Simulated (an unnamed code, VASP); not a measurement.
**One calculation of Zr2N, two programs**

```
Zr N
1.0
     5.59581    0.00000    0.00000
     0.00000    5.59581    0.00000
     0.00000    0.00000    3.16232
Zr N
4 2
Direct
  0.31608 0.31608 0.00000
  0.68392 0.68392 0.00000
  0.81608 0.18392 0.50000
  0.18392 0.81608 0.50000
  0.00000 0.00000 0.00000
  0.50000 0.50000 0.50000
```

Alike in both runs: functional PBEsol; k mesh 1 × 1 × 2; occupations gaussian, width 0.1 eV; no spin polarisation.

The unnamed code relaxed the structure, and its values are those at the end. VASP's run is a single point on that final structure, the one shown.

|  | VASP | unnamed code |
| --- | --- | --- |
| version | VASP 6.6.1 | unnamed code |
| potentials or method | VASP PAW PBE potentials, release 64 (Zr_sv, N) | scalar-relativistic, plane waves, PAW |
| plane-wave cutoff (eV) | 520 | 420 |
| valence electrons in the cell | 58 | 58 |

```csv
,VASP,unnamed code,unnamed code less VASP
gap on the k mesh at the Fermi level (eV),none,none,-
pressure (GPa),0.2,0.0,-0.25
rms of the force components (eV/Å),0.019,0.004,-0.0149
```

VASP's potentials were made for PBE, not for PBEsol. A gap of «none» marks a metal or a gap that the smearing closes.

The k mesh is coarse, so the values compare programs but aren't converged.

Time and hardware:

- unnamed code: 8.4 s of wall time on 1 thread of an Arm Neoverse V1, started by `dft run input.yaml --threads 1 --pin off --max-ram 2560MiB --backend cpu --events-out ev --progress --plain --runs-dir out`.

Each time is that of a single run on a shared host, so it is rough. The unnamed code's time covers its whole relaxation, of 10 steps. The unnamed code was a development build.
